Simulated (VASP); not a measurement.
A run of VASP 6.6.1 is set up as follows.

INCAR

```
  PREC = Accurate
  ENCUT = 400
  EDIFF = 1E-6
  ISMEAR = 0
  SIGMA = 0.04
  LREAL = F
  LASPH = T
  NELM = 120
  ALGO = Normal
  ISIF = 2
  LWAVE = F
  LCHARG = F
  LDIPOL = T
  IDIPOL = 3
  DIPOL = 0.5 0.5 0.427
  GGA = PS
  IVDW = 13
  NBANDS = 20
  GGA_COMPAT = F
  NELMDL = -8
```

Contents of KPOINTS:

```
regular mesh
0
Gamma
  12 12 1
```

Contents of POSCAR:

```
MoS2
1.0
    3.1955473422      0.0000000000      0.0000000000
   -1.5977736711      2.7674251773      0.0000000000
    0.0000000000      0.0000000000     21.3200000000
S Mo
2 1
Direct
    0.6666666667      0.3333333333      0.3553046388
    0.6666666667      0.3333333333      0.4995390396
    0.3333333333      0.6666666667      0.4274239806
```

Potentials or basis: VASP PAW PBE potentials, release 64 (S, Mo_sv).

The run is started by

```console
$ cat potpaw_PBE.64/S/POTCAR potpaw_PBE.64/Mo_sv/POTCAR > POTCAR
$ mpirun -np 1 vasp_std > vasp.out
```

Question: Predict the band gap on the k mesh.

Answer: 1.44 eV (least direct gap 1.61 eV).

Question: Estimate the dispersion energy per atom.

Answer: -0.165 eV.

Cost: the PBEsol+D4 single point behind this (3 atoms in its input) took 67 s of wall time on one MPI rank of Intel Xeon 8481C. The host was shared with other jobs.
